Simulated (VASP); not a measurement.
# SnTe (Fm-3m) in VASP: notebook

Runs on SnTe. Level: PBE. Tasks: single point.

Program: VASP 6.6.1. These are calculated values, not measurements. Logs are shortened: lines on timing, memory, paths and dates and some standing lists are left out, and cuts for length are marked.

## Step 1: The cell of the first run

The structure is cubic, space group Fm-3m (No. 225). Conventional cell: a = 6.410 Å, b = 6.410 Å, c = 6.410 Å, α = 90.00°, β = 90.00°, γ = 90.00°. Sn (site symmetry m-3m) has 6 Te at 3.20 Å within 4.2 Å. Within 4.2 Å of Te (site symmetry m-3m) lie 6 Sn at 3.20 Å.

## Step 2: Single point, PBE

INCAR reads:

```
PREC = Accurate
ENCUT = 500
EDIFF = 1E-6
ISMEAR = 0
SIGMA = 0.01
LREAL = F
LASPH = T
NELM = 120
ALGO = Normal
ISIF = 2
LWAVE = F
LCHARG = F
GGA = PE
NBANDS = 17
GGA_COMPAT = F
```

KPOINTS reads:

```
Automatic mesh
0
Gamma
  10 10 10
```

POSCAR reads:

```
SnTe
1.0
    0.0000000000      3.2049117316      3.2049117316
    3.2049117316      0.0000000000      3.2049117316
    3.2049117316      3.2049117316      0.0000000000
Sn Te
1 1
Direct
    0.0000000000      0.0000000000      0.0000000000
    0.5000000000      0.5000000000      0.5000000000
```

Potentials or basis: VASP PAW PBE potentials, release 64 (Sn_d, Te).

Command:

```
$ cat potpaw_PBE.64/Sn_d/POTCAR potpaw_PBE.64/Te/POTCAR > POTCAR
$ mpirun -np 1 vasp_std > vasp.out
```

OUTCAR:

```text
PREC = Accurate
   ENCUT = 500
   EDIFF = 1E-6
   ISMEAR = 0
   LREAL = F
   LASPH = T
   NELM = 120
   ISIF = 2
   GGA = PE

 ion  position               nearest neighbor table
   1  0.000  0.000  0.000-   2 3.20   2 3.20   2 3.20   2 3.20   2 3.20   2 3.20
   2  0.500  0.500  0.500-   1 3.20   1 3.20   1 3.20   1 3.20   1 3.20   1 3.20

  LATTYP: Found a face centered cubic cell.
 ALAT       =     6.4098234632

  Lattice vectors:

 A1 = (   0.0000000000,   3.2049117316,   3.2049117316)
 A2 = (   3.2049117316,   0.0000000000,   3.2049117316)
 A3 = (   3.2049117316,   3.2049117316,   0.0000000000)

Analysis of symmetry for initial positions (statically):
=====================================================================
 Subroutine PRICEL returns:
 Original cell was already a primitive cell.

 Routine SETGRP: Setting up the symmetry group for a
 face centered cubic supercell.

 Subroutine GETGRP returns: Found 48 space group operations
 (whereof 48 operations were pure point group operations)
 out of a pool of 48 trial point group operations.

The static configuration has the point symmetry O_h .

Analysis of symmetry for dynamics (positions and initial velocities):
=====================================================================
 Subroutine PRICEL returns:
 Original cell was already a primitive cell.

 Routine SETGRP: Setting up the symmetry group for a
 face centered cubic supercell.

 Subroutine GETGRP returns: Found 48 space group operations
 (whereof 48 operations were pure point group operations)
 out of a pool of 48 trial point group operations.

The dynamic configuration has the point symmetry O_h .

 Subroutine INISYM returns: Found 48 space group operations
 (whereof 48 operations are pure point group operations),
 and found     1 'primitive' translations

----------------------------------------------------------------------------------------

                                     Primitive cell

  volume of cell :      65.8382

  direct lattice vectors                    reciprocal lattice vectors
     0.000000000  3.204911732  3.204911732    -0.156010537  0.156010537  0.156010537
     3.204911732  0.000000000  3.204911732     0.156010537 -0.156010537  0.156010537
     3.204911732  3.204911732  0.000000000     0.156010537  0.156010537 -0.156010537

  length of vectors
     4.532429637  4.532429637  4.532429637     0.270218176  0.270218176  0.270218176

  position of ions in fractional coordinates (direct lattice)
     0.000000000  0.000000000  0.000000000
     0.500000000  0.500000000  0.500000000

  ion indices of the primitive-cell ions
   primitive index   ion index
                 1           1
                 2           2

----------------------------------------------------------------------------------------

 KPOINTS: Automatic mesh

Automatic generation of k-mesh.
 Grid dimensions read from file:
 generate k-points for:   10   10   10

 Generating k-lattice:

  Cartesian coordinates                     Fractional coordinates (reciprocal lattice)
    -0.015601054  0.015601054  0.015601054     0.100000000  0.000000000  0.000000000
     0.015601054 -0.015601054  0.015601054     0.000000000  0.100000000  0.000000000
     0.015601054  0.015601054 -0.015601054     0.000000000  0.000000000  0.100000000

  Length of vectors
     0.027021818  0.027021818  0.027021818

  Shift w.r.t. Gamma in fractional coordinates (k-lattice)
     0.000000000  0.000000000  0.000000000

 Subroutine IBZKPT returns following result:
 ===========================================

 Found     47 irreducible k-points:

 Following reciprocal coordinates:
            Coordinates               Weight
  0.000000  0.000000  0.000000      1.000000
  0.100000  0.000000  0.000000      8.000000
  0.200000  0.000000  0.000000      8.000000
  0.300000  0.000000  0.000000      8.000000
  0.400000  0.000000  0.000000      8.000000
  0.500000  0.000000  0.000000      4.000000
[... 16 lines left out ...]
  0.300000  0.300000  0.000000      6.000000
  0.400000  0.300000  0.000000     24.000000
 [... further k-points ...]
   k-points           NKPTS =     47   k-points in BZ     NKDIM =     47   number of bands    NBANDS=     17
   number of dos      NEDOS =    301   number of ions     NIONS =      2
   total plane-waves  NPLWV =  46656
   dimension x,y,z NGX =    36 NGY =   36 NGZ =   36
   dimension x,y,z NGXF=    72 NGYF=   72 NGZF=   72
   ions per type =               1   1
   NGX,Y,Z   is equivalent  to a cutoff of  13.20, 13.20, 13.20 a.u.
   NGXF,Y,Z  is equivalent  to a cutoff of  26.41, 26.41, 26.41 a.u.
 SYSTEM =  unknown system
   PREC   = accura    normal or accurate (medium, high low for compatibility)
   ISTART =      0    job   : 0-new  1-cont  2-samecut
   ICHARG =      2    charge: 1-file 2-atom 10-const
   ISPIN  =      1    spin polarized calculation?
   LNONCOLLINEAR =      F non collinear calculations
   LSORBIT =      F    spin-orbit coupling
   LASPH  =      T    aspherical Exc in radial PAW
   ENCUT  =  500.0 eV  36.75 Ry    6.06 a.u.   8.26  8.26  8.26*2*pi/ulx,y,z
   NELM   =    120;   NELMIN=  2; NELMDL= -5     # of ELM steps
   EDIFF  = 0.1E-05   stopping-criterion for ELM
   LREAL  =      F    real-space projection
   EDIFFG = 0.1E-04   stopping-criterion for IOM
   NSW    =      0    number of steps for IOM
   IBRION =     -1    ionic relax: 0-MD 1-quasi-New 2-CG
   NFREE  =      0    steps in history (QN), initial steepest desc. (CG)
   ISIF   =      2    stress and relaxation
   ISYM   =      2    0-nonsym 1-usesym 2-fastsym
   POTIM  = 0.5000    time-step for ionic-motion
   TEBEG  =    0.0;   TEEND  =   0.0 temperature during run
   PSTRESS=    0.0 pullay stress
   NELECT =      20.0000    total number of electrons
   NUPDOWN=      -1.0000    fix difference up-down
   EMIN   =  10.00;   EMAX   =-10.00  energy-range for DOS
   EFERMI =   0.00;   METHOD = LEGACY
   ISMEAR =     0;   SIGMA  =   0.01  broadening in eV -4-tet -1-fermi 0-gaus
   EFERMI_NEDOS =   21; number of points for ismear=-14 and -15
   IALGO  =     38    algorithm
   IMIX   =      4    mixing-type and parameters
     AMIX     =   0.40;   BMIX     =  1.00
     AMIX_MAG =   1.60;   BMIX_MAG =  1.00
  volume/ion in A,a.u.               =      32.92       222.15
  Fermi-wavevector in a.u.,A,eV,Ry     =   1.100505  2.079653 16.478174  1.211112
  Thomas-Fermi vector in A             =   2.236917
   LORBIT       =      0    0 simple, 1 ext, 2 COOP (PROOUT), +10 PAW based schemes
   GGA     = PE    functional components
   LHFCALC =     F    Hartree Fock is set to
   AEXX    =    0.0000 exact exchange contribution
   IVDW    =     0    specifies the selected vdW correction
   LEPSILON=     F    determine dielectric tensor
   LRPA    =     F    only Hartree local field effects (RPA)
 non-spin polarized calculation
 Gauss-broadening in eV      SIGMA  =   0.01
  energy-cutoff  :      500.00
  volume of cell :       65.84
 maximum number of plane-waves:      1695
 NGX is ok and might be reduce to    36

 number of electron      20.0000005 magnetization

 Free energy of the ion-electron system (eV)
  ---------------------------------------------------
  ext. energy  EPLUGINS =         0.00000000
  ---------------------------------------------------
  free energy    TOTEN  =        -7.56495183 eV

  energy without entropy =       -7.56495177  energy(sigma->0) =       -7.56495180

 E-fermi :   6.3526     XC(G=0):  -9.2659

 val. band max:        6.3269360227   @ k =   0.5000   0.0000   0.0000
 cond. band min:       6.3783441950   @ k =   0.5000   0.0000   0.0000
 fundamental gap:      0.0514081723
 Fermi energy:         6.3526401126

 k-point     1 :       0.0000    0.0000    0.0000
  band No.  band energies     occupation
      1     -15.5532      2.00000
      2     -15.5532      2.00000
      3     -15.5503      2.00000
      4     -15.5503      2.00000
      5     -15.5503      2.00000
      6      -6.1016      2.00000
[... 9 lines left out ...]
     16      11.1760      0.00000
     17      13.1560      0.00000

 k-point     2 :       0.1000    0.0000    0.0000
  band No.  band energies     occupation
      1     -15.5535      2.00000
      2     -15.5535      2.00000
      3     -15.5501      2.00000
      4     -15.5498      2.00000
      5     -15.5498      2.00000
      6      -6.0235      2.00000
[... 9 lines left out ...]
     16      11.3753      0.00000
     17      13.7619      0.00000

 k-point     3 :       0.2000    0.0000    0.0000
  band No.  band energies     occupation
      1     -15.5545      2.00000
      2     -15.5545      2.00000
      3     -15.5497      2.00000
      4     -15.5484      2.00000
      5     -15.5484      2.00000
      6      -5.7986      2.00000
[... 9 lines left out ...]
     16      11.9343      0.00000
     17      15.1325      0.00000

 k-point     4 :       0.3000    0.0000    0.0000
  band No.  band energies     occupation
      1     -15.5558      2.00000
      2     -15.5558      2.00000
      3     -15.5493      2.00000
      4     -15.5466      2.00000
      5     -15.5466      2.00000
      6      -5.4635      2.00000
[... 9 lines left out ...]
     16      12.8166      0.00000
     17      16.7772      0.00000
[... 343 lines left out ...]
      1     -15.5560      2.00000
      2     -15.5557      2.00000
      3     -15.5489      2.00000
      4     -15.5472      2.00000
      5     -15.5459      2.00000
      6      -5.3566      2.00000
[... 9 lines left out ...]
     16      14.3089      0.00000
     17      14.7517      0.00000

 k-point    23 :       0.3000    0.3000    0.0000
  band No.  band energies     occupation
      1     -15.5613      2.00000
      2     -15.5522      2.00000
      3     -15.5508      2.00000
      4     -15.5447      2.00000
      5     -15.5447      2.00000
      6      -5.2771      2.00000
[... 9 lines left out ...]
     16      14.8346      0.00000
     17      14.8434      0.00000

 k-point    24 :       0.4000    0.3000    0.0000
  band No.  band energies     occupation
      1     -15.5628      2.00000
      2     -15.5521      2.00000
      3     -15.5509      2.00000
      4     -15.5438      2.00000
      5     -15.5434      2.00000
      6      -5.0277      2.00000
[... 9 lines left out ...]
     16      15.4119      0.00000
     17      15.8640      0.00000

 [... further k-points ...]
[... 5 lines left out ...]
  --------------------------------------------------------------------------------------
  -------------------------------------------------------------------------------------
  Total       -0.0173552     -0.0173552     -0.0173552      0.0000000      0.0000000      0.0000000
  in kB       -0.4223386     -0.4223386     -0.4223386      0.0000000      0.0000000      0.0000000
  external PRESSURE =      -0.4223386 kB  Pullay stress =       0.0000000 kB

 VOLUME and BASIS-vectors are now :
 -----------------------------------------------------------------------------
  energy-cutoff  :      500.00
  volume of cell :       65.84
      direct lattice vectors                 reciprocal lattice vectors
     0.000000000  3.204911732  3.204911732    -0.156010537  0.156010537  0.156010537
     3.204911732  0.000000000  3.204911732     0.156010537 -0.156010537  0.156010537
     3.204911732  3.204911732  0.000000000     0.156010537  0.156010537 -0.156010537

 POSITION                                       TOTAL-FORCE (eV/Angst)
 -----------------------------------------------------------------------------------
      0.00000      0.00000      0.00000        -0.000000      0.000000     -0.000000
      3.20491      3.20491      3.20491         0.000000      0.000000      0.000000
 -----------------------------------------------------------------------------------
    total drift:                               -0.000000      0.000000      0.000000

  FREE ENERGIE OF THE ION-ELECTRON SYSTEM (eV)
  ---------------------------------------------------
  free  energy   TOTEN  =        -7.5649518338 eV

  energy  without entropy=       -7.5649517729  energy(sigma->0) =       -7.56495180
```

It took 65 s on 1 thread of Intel Xeon 8481C, shared host; peak memory 0.23 GiB.

Results:

```yaml
Free_energy: -7.5650 eV
Pressure: 0.0 GPa
Band_gap_on_the_k_mesh: 0.05 eV
```

Caveat: semilocal functionals underestimate gaps, and a narrow one can read as zero; spin-orbit coupling is left out, which moves the levels of the heavy elements.

## Step 3: Single point, PBE

INCAR reads:

```
PREC = Accurate
ENCUT = 500
EDIFF = 1E-6
ISMEAR = 0
SIGMA = 0.1
LREAL = False
LASPH = True
NELM = 120
ALGO = Normal
ISIF = 2
LWAVE = False
LCHARG = True
GGA = PE
LELF = True
LVHAR = True
NBANDS = 17
GGA_COMPAT = False
```

KPOINTS reads:

```
regular mesh
0
Gamma
  12 12 12
```

POSCAR is that of step 2.

Potentials or basis: VASP PAW PBE potentials, release 64 (Sn_d, Te).

Command:

```
$ cat potpaw_PBE.64/Sn_d/POTCAR potpaw_PBE.64/Te/POTCAR > POTCAR
$ mpirun -np 1 vasp_std > vasp.out
```

Wall time 59 s (1 thread of Intel Xeon 8481C, shared host); peak memory 0.25 GiB.

The run converged. Its results:

| Property | Result |
| --- | --- |
| Free energy | -7.5656 eV |
| Pressure | -0.1 GPa |
| Band gap on the k mesh | 0.05 eV |

Levels at points of the mesh, in eV from the valence-band top:
```csv
k point,band 7,band 8,band 9,band 10,band 11,band 12,band 13,band 14
"(0.00, 0.00, 0.00)",-4.87,-2.00,-2.00,-2.00,3.25,3.25,3.25,4.85
"(0.50, 0.00, 0.00)",-8.07,-1.68,-1.68,0.00,0.05,0.45,0.45,7.67
"(0.50, 0.50, 0.00)",-6.43,-5.21,-3.49,-3.49,2.38,4.69,4.69,6.02
```

Caveat: semilocal functionals underestimate gaps, and a narrow one can read as zero; spin-orbit coupling is left out, which moves the levels of the heavy elements. A k mesh can miss the band edges.
